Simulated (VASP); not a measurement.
A run of VASP 6.6.1 is set up as follows.

Contents of INCAR:

```
SYSTEM = MgFeCl2
PREC = Accurate
ENCUT = 600
EDIFF = 1E-7
ISMEAR = 0
SIGMA = 0.1
LREAL = .FALSE.
LASPH = .TRUE.
NELM = 200
ALGO = Normal
ISIF = 3
LWAVE = .FALSE.
LCHARG = .FALSE.
ISPIN = 2
MAGMOM = 0 4 0 0
LORBIT = 11
LMAXMIX = 4
GGA = PE
IBRION = 2
NSW = 90
EDIFFG = -0.04
GGA_COMPAT = .FALSE.
NELMIN = 4
```

File KPOINTS:

```
regular mesh
0
G
  6 6 6
  0 0 0
```

The input POSCAR:

```
MgFeCl2
1.0
    1.7461587700      1.0081452400      5.0807906800
   -1.7461587700      1.0081452400      5.0807906800
    0.0000000000     -2.0162904700      5.0807906800
Mg Fe Cl
1 1 2
Direct
    0.0000000000      0.0000000000      0.0000000000
    0.5000000000      0.5000000000      0.5000000000
    0.7388339100      0.7388339100      0.7388339100
    0.2611660900      0.2611660900      0.2611660900
```

Potentials or basis: VASP PAW PBE potentials, release 64 (Mg, Fe, Cl).

Launch:

```console
$ cat potpaw_PBE.64/Mg/POTCAR potpaw_PBE.64/Fe/POTCAR potpaw_PBE.64/Cl/POTCAR > POTCAR
$ mpirun -np 1 vasp_std > vasp.out
```

(1) Predict the space group after relaxing (to 0.1 Å).

(2) Predict the site moments.

Answers

(1) R-3m (No. 166).

(2) Mg -0.05; Fe +2.38; Cl +0.00 μB.

Caveat: a cell with one magnetic atom can't hold antiferromagnetic order, which such compounds often take.

Timing: the PBE cell relaxation behind this (4 atoms in its input) needed 29 min of wall time on one MPI rank of AMD EPYC 9R45 (Zen 5). The host was shared with other jobs, which can slow a run.
